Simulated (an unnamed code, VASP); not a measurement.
## K in VASP and in the unnamed code

Contents of INCAR:

```
PREC = Accurate ; ENCUT = 520
EDIFF = 1E-7 ; ISMEAR = -1
SIGMA = 0.1 ; LREAL = False
LASPH = True ; NELM = 60
ALGO = Normal ; ISIF = 2
LWAVE = False ; LCHARG = True
GGA = CA ; LELF = True
LVHAR = True ; NBANDS = 10
```

Contents of KPOINTS:

```
regular mesh
0
Gamma
  9 9 9
```

Contents of POSCAR:

```
K
1.0
   -2.5241928768      2.5241928768      2.5241928768
    2.5241928768     -2.5241928768      2.5241928768
    2.5241928768      2.5241928768     -2.5241928768
K
1
Direct
    0.0000000000      0.0000000000      0.0000000000
```

Input for the unnamed code:

```yaml
crystal:
  lattice:
    - [-2.5241928768, 2.5241928768, 2.5241928768]
    - [2.5241928768, -2.5241928768, 2.5241928768]
    - [2.5241928768, 2.5241928768, -2.5241928768]
  atoms:
    - { symbol: K, position: [0.0, 0.0, 0.0] }
hamiltonian:
  xc: lda
  pseudopotentials:
    kind: paw
    paw:
      K: "pseudopotentials/K.paw"
basis:
  ecutwfc: 500
  fft_grid_basis: typed
kpoints:
  mp_grid: { grid: [9, 9, 9], shift: [0, 0, 0] }
magnetization:
  spin_polarized: false
scf:
  occupations: { method: fermi_dirac, width: 0.1 }
  lower_state_search: "off"
output:
  stress: true
```

Alike in both runs: task single point; functional LDA; k mesh 9 × 9 × 9; occupations fermi-dirac, width 0.1 eV; no spin polarisation.

|  | VASP | unnamed code |
| --- | --- | --- |
| version | VASP 6.6.1 | unnamed code |
| potentials or method | VASP PAW LDA potentials, release 64 (K_sv), cutoff 520 eV | plane waves (500 eV) with PAW, scalar-relativistic |
| valence electrons in the cell | 9 | 9 |

```csv
,VASP,unnamed code,unnamed code less VASP
pressure (GPa),0.0,0.0,+0.02
```

LDA's correlation is that of Perdew and Zunger in VASP and of Perdew and Wang (1992) in the unnamed code.

Cost of the runs:

- unnamed code: 0.64 s of wall time on 2 threads of an Arm Neoverse V2, started by `dft run input.yaml --threads 2 --pin off --max-ram 5120MiB --backend cpu --events-out ev --progress --plain --runs-dir out`.

Each time is that of a single run on a shared host, so it is rough. A time includes anything else that the run computed. The unnamed code was a development build.
